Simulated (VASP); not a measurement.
# Fe (Pm-3m) in VASP: single point with PBEsol

Aim: the single point of Fe with PBEsol.

Program: VASP 6.6.1. These are calculated values, not measurements. Logs are shortened: lines on timing, memory, paths and dates and some standing lists are left out, and cuts for length are marked.

## 1. The cell of the first run

It takes space group Pm-3m (No. 221, cubic). Conventional cell: a = 2.238 Å, b = 2.238 Å, c = 2.238 Å, α = 90.00°, β = 90.00°, γ = 90.00°. Fe (site symmetry m-3m) has 6 Fe at 2.24 Å within 3.0 Å.

## 2. Single point, PBEsol

Input file INCAR:

```
SYSTEM = Fe
ALGO     = Normal         ! electronic algorithm
EDIFF    = 1E-6           ! SCF threshold, eV
ENCUT    = 520            ! plane-wave cutoff, eV
GGA      = PS             ! functional
ISIF     = 2              ! what is computed and relaxed
ISMEAR   = -1             ! smearing method
LASPH    = .True.         ! aspherical terms in the spheres
LCHARG   = .False.        ! write CHGCAR
LREAL    = .False.        ! projectors in reciprocal space
LWAVE    = .False.        ! write WAVECAR
NBANDS   = 10             ! bands
NELM     = 60             ! most SCF steps
PREC     = Accurate       ! precision mode
SIGMA    = 0.13605693000000002 ! smearing width, eV
```

Input file KPOINTS:

```
k-points
0
Gamma
  15 15 15
  0 0 0
```

Input file POSCAR:

```
Fe
1.0
    2.2381101194      0.0000000000      0.0000000000
    0.0000000000      2.2381101194      0.0000000000
    0.0000000000      0.0000000000      2.2381101194
Fe
1
Direct
    0.0000000000      0.0000000000      0.0000000000
```

Potentials or basis: VASP PAW PBE potentials, release 64 (Fe).

On the command line:

```
$ cat potpaw_PBE.64/Fe/POTCAR > POTCAR
$ mpirun -np 1 vasp_std > vasp.out
```

OUTCAR:

```text
SYSTEM = Fe
   EDIFF = 1E-6
   ENCUT = 520
   GGA = PS
   ISIF = 2
   ISMEAR = -1
   LASPH = .True.
   LREAL = .False.
   NELM = 60
   PREC = Accurate

 ion  position               nearest neighbor table
   1  0.000  0.000  0.000-

  LATTYP: Found a simple cubic cell.
 ALAT       =     2.2381101194

  Lattice vectors:

 A1 = (   2.2381101194,   0.0000000000,   0.0000000000)
 A2 = (   0.0000000000,   2.2381101194,   0.0000000000)
 A3 = (   0.0000000000,   0.0000000000,   2.2381101194)

Analysis of symmetry for initial positions (statically):
=====================================================================
 Subroutine PRICEL returns:
 Original cell was already a primitive cell.

 Routine SETGRP: Setting up the symmetry group for a
 simple cubic supercell.

 Subroutine GETGRP returns: Found 48 space group operations
 (whereof 48 operations were pure point group operations)
 out of a pool of 48 trial point group operations.

The static configuration has the point symmetry O_h .

Analysis of symmetry for dynamics (positions and initial velocities):
=====================================================================
 Subroutine PRICEL returns:
 Original cell was already a primitive cell.

 Routine SETGRP: Setting up the symmetry group for a
 simple cubic supercell.

 Subroutine GETGRP returns: Found 48 space group operations
 (whereof 48 operations were pure point group operations)
 out of a pool of 48 trial point group operations.

The dynamic configuration has the point symmetry O_h .

 Subroutine INISYM returns: Found 48 space group operations
 (whereof 48 operations are pure point group operations),
 and found     1 'primitive' translations

----------------------------------------------------------------------------------------

                                     Primitive cell

  volume of cell :      11.2110

  direct lattice vectors                    reciprocal lattice vectors
     2.238110119  0.000000000  0.000000000     0.446805540  0.000000000  0.000000000
     0.000000000  2.238110119  0.000000000     0.000000000  0.446805540  0.000000000
     0.000000000  0.000000000  2.238110119     0.000000000  0.000000000  0.446805540

  length of vectors
     2.238110119  2.238110119  2.238110119     0.446805540  0.446805540  0.446805540

  position of ions in fractional coordinates (direct lattice)
     0.000000000  0.000000000  0.000000000

  ion indices of the primitive-cell ions
   primitive index   ion index
                 1           1

----------------------------------------------------------------------------------------

 KPOINTS: k-points

Automatic generation of k-mesh.
 Grid dimensions read from file:
 generate k-points for:   15   15   15

 Generating k-lattice:

  Cartesian coordinates                     Fractional coordinates (reciprocal lattice)
     0.029787036  0.000000000  0.000000000     0.066666667  0.000000000  0.000000000
     0.000000000  0.029787036  0.000000000     0.000000000  0.066666667  0.000000000
     0.000000000  0.000000000  0.029787036     0.000000000  0.000000000  0.066666667

  Length of vectors
     0.029787036  0.029787036  0.029787036

  Shift w.r.t. Gamma in fractional coordinates (k-lattice)
     0.000000000  0.000000000  0.000000000

 Subroutine IBZKPT returns following result:
 ===========================================

 Found    120 irreducible k-points:

 Following reciprocal coordinates:
            Coordinates               Weight
  0.000000  0.000000  0.000000      1.000000
  0.066667  0.000000  0.000000      6.000000
  0.133333  0.000000  0.000000      6.000000
  0.200000  0.000000  0.000000      6.000000
  0.266667  0.000000  0.000000      6.000000
  0.333333  0.000000  0.000000      6.000000
[... 16 lines left out ...]
  0.266667  0.200000  0.000000     24.000000
  0.333333  0.200000  0.000000     24.000000
 [... further k-points ...]
   k-points           NKPTS =    120   k-points in BZ     NKDIM =    120   number of bands    NBANDS=     10
   number of dos      NEDOS =    301   number of ions     NIONS =      1
   total plane-waves  NPLWV =   5832
   dimension x,y,z NGX =    18 NGY =   18 NGZ =   18
   dimension x,y,z NGXF=    36 NGYF=   36 NGZF=   36
   ions per type =               1
   NGX,Y,Z   is equivalent  to a cutoff of  13.37, 13.37, 13.37 a.u.
   NGXF,Y,Z  is equivalent  to a cutoff of  26.74, 26.74, 26.74 a.u.
 SYSTEM =  Fe
   PREC   = accura    normal or accurate (medium, high low for compatibility)
   ISTART =      0    job   : 0-new  1-cont  2-samecut
   ICHARG =      2    charge: 1-file 2-atom 10-const
   ISPIN  =      1    spin polarized calculation?
   LNONCOLLINEAR =      F non collinear calculations
   LSORBIT =      F    spin-orbit coupling
   LASPH  =      T    aspherical Exc in radial PAW
   ENCUT  =  520.0 eV  38.22 Ry    6.18 a.u.   4.16  4.16  4.16*2*pi/ulx,y,z
   NELM   =     60;   NELMIN=  2; NELMDL= -5     # of ELM steps
   EDIFF  = 0.1E-05   stopping-criterion for ELM
   LREAL  =      F    real-space projection
   EDIFFG = 0.1E-04   stopping-criterion for IOM
   NSW    =      0    number of steps for IOM
   IBRION =     -1    ionic relax: 0-MD 1-quasi-New 2-CG
   NFREE  =      0    steps in history (QN), initial steepest desc. (CG)
   ISIF   =      2    stress and relaxation
   ISYM   =      2    0-nonsym 1-usesym 2-fastsym
   POTIM  = 0.5000    time-step for ionic-motion
   TEBEG  =    0.0;   TEEND  =   0.0 temperature during run
   PSTRESS=    0.0 pullay stress
   NELECT =       8.0000    total number of electrons
   NUPDOWN=      -1.0000    fix difference up-down
   EMIN   =  10.00;   EMAX   =-10.00  energy-range for DOS
   EFERMI =   0.00;   METHOD = LEGACY
   ISMEAR =    -1;   SIGMA  =   0.14  broadening in eV -4-tet -1-fermi 0-gaus
   EFERMI_NEDOS =   21; number of points for ismear=-14 and -15
   IALGO  =     38    algorithm
   IMIX   =      4    mixing-type and parameters
     AMIX     =   0.40;   BMIX     =  1.00
     AMIX_MAG =   1.60;   BMIX_MAG =  1.00
  volume/ion in A,a.u.               =      11.21        75.66
  Fermi-wavevector in a.u.,A,eV,Ry     =   1.462929  2.764536 29.118679  2.140163
  Thomas-Fermi vector in A             =   2.579085
   LORBIT       =      0    0 simple, 1 ext, 2 COOP (PROOUT), +10 PAW based schemes
   GGA     = PS    functional components
   LHFCALC =     F    Hartree Fock is set to
   AEXX    =    0.0000 exact exchange contribution
   IVDW    =     0    specifies the selected vdW correction
   LEPSILON=     F    determine dielectric tensor
   LRPA    =     F    only Hartree local field effects (RPA)
 non-spin polarized calculation
  energy-cutoff  :      520.00
  volume of cell :       11.21
 maximum number of plane-waves:       312
 NGX is ok and might be reduce to    18
   NGX =  9   NGY =  9   NGZ =  9

 number of electron       8.0000010 magnetization

 Free energy of the ion-electron system (eV)
  ---------------------------------------------------
  ext. energy  EPLUGINS =         0.00000000
  ---------------------------------------------------
  free energy    TOTEN  =        -7.93378661 eV

  energy without entropy =       -7.80045953  energy(sigma->0) =       -7.86712307

 E-fermi :   6.0431     XC(G=0): -13.2833

 val. band max:        6.0420373352   @ k =   0.4000   0.3333   0.0000
 cond. band min:       6.0446614662   @ k =   0.2667   0.0667   0.0000
 fundamental gap:      0.0026241310
 Fermi energy:         6.0431274791

 k-point     1 :       0.0000    0.0000    0.0000
  band No.  band energies     occupation
      1      -2.5124      2.00000
      2       2.0457      2.00000
      3       2.0457      2.00000
      4       7.0858      0.00094
      5       7.0858      0.00094
      6       7.0858      0.00094
      7      27.2132      0.00000
      8      27.2132      0.00000
      9      27.2132      0.00000
     10      31.4349      0.00000

 k-point     2 :       0.0667    0.0000    0.0000
  band No.  band energies     occupation
      1      -2.3638      2.00000
      2       2.0736      2.00000
      3       2.1376      2.00000
      4       7.0037      0.00172
      5       7.0037      0.00172
      6       7.0923      0.00090
      7      25.5279      0.00000
      8      27.4250      0.00000
      9      27.4250      0.00000
     10      31.4050      0.00000

 k-point     3 :       0.1333    0.0000    0.0000
  band No.  band energies     occupation
      1      -1.9307      2.00000
      2       2.1532      2.00000
      3       2.4043      2.00000
      4       6.7768      0.00906
      5       6.7768      0.00906
      6       7.1106      0.00078
      7      22.7177      0.00000
      8      28.0425      0.00000
      9      28.0425      0.00000
     10      31.3153      0.00000

 k-point     4 :       0.2000    0.0000    0.0000
  band No.  band energies     occupation
      1      -1.2510      2.00000
      2       2.2723      2.00000
      3       2.8175      2.00000
      4       6.4555      0.09211
      5       6.4555      0.09211
      6       7.1376      0.00064
      7      19.9065      0.00000
      8      29.0199      0.00000
      9      29.0199      0.00000
     10      31.1686      0.00000
[... 222 lines left out ...]
 k-point    22 :       0.2000    0.2000    0.0000
  band No.  band energies     occupation
      1      -0.1244      2.00000
      2       2.7160      2.00000
      3       3.3904      2.00000
      4       5.8903      1.50913
      5       6.4624      0.08773
      6       6.6128      0.02992
      7      20.2698      0.00000
      8      22.1065      0.00000
      9      30.7221      0.00000
     10      32.6726      0.00000

 k-point    23 :       0.2667    0.2000    0.0000
  band No.  band energies     occupation
      1       0.5874      2.00000
      2       2.8558      2.00000
      3       3.8366      2.00000
      4       5.7737      1.75747
      5       6.1856      0.51951
      6       6.6013      0.03252
      7      18.1711      0.00000
      8      22.4365      0.00000
      9      31.9292      0.00000
     10      32.7576      0.00000

 k-point    24 :       0.3333    0.2000    0.0000
  band No.  band energies     occupation
      1       1.3122      2.00000
      2       2.9402      2.00000
      3       4.0688      2.00000
      4       5.8849      1.52382
      5       6.1363      0.67024
      6       6.6394      0.02467
      7      15.8383      0.00000
      8      23.4128      0.00000
      9      32.1517      0.00000
     10      33.3726      0.00000

 [... further k-points ...]
[... 5 lines left out ...]
  --------------------------------------------------------------------------------------
  -------------------------------------------------------------------------------------
  Total       -0.0351768     -0.0351768     -0.0351768     -0.0000000     -0.0000000      0.0000000
  in kB       -5.0271582     -5.0271582     -5.0271582     -0.0000000     -0.0000000      0.0000000
  external PRESSURE =      -5.0271582 kB  Pullay stress =       0.0000000 kB

 VOLUME and BASIS-vectors are now :
 -----------------------------------------------------------------------------
  energy-cutoff  :      520.00
  volume of cell :       11.21
      direct lattice vectors                 reciprocal lattice vectors
     2.238110119  0.000000000  0.000000000     0.446805540  0.000000000  0.000000000
     0.000000000  2.238110119  0.000000000     0.000000000  0.446805540  0.000000000
     0.000000000  0.000000000  2.238110119     0.000000000  0.000000000  0.446805540

 POSITION                                       TOTAL-FORCE (eV/Angst)
 -----------------------------------------------------------------------------------
      0.00000      0.00000      0.00000         0.000000      0.000000      0.000000
 -----------------------------------------------------------------------------------
    total drift:                                0.000000      0.000000      0.000000

  FREE ENERGIE OF THE ION-ELECTRON SYSTEM (eV)
  ---------------------------------------------------
  free  energy   TOTEN  =        -7.9337866057 eV

  energy  without entropy=       -7.8004595281  energy(sigma->0) =       -7.86712307
```

Run time: 7.3 s. Hardware: 1 thread of Intel Xeon 6975P-C, shared host; peak memory 0.13 GiB.

What came out:

| Property | Result |
| --- | --- |
| Free energy | -7.9338 eV |
| Pressure | -0.5 GPa |
| Band gap on the k mesh | zero (band 4 reaches 8.23 eV, above the bottom of band 5 at 5.35 eV) |

Caveat: the PAW data sets were made with another functional, which shifts forces and pressure a little; the run has no spin polarisation.
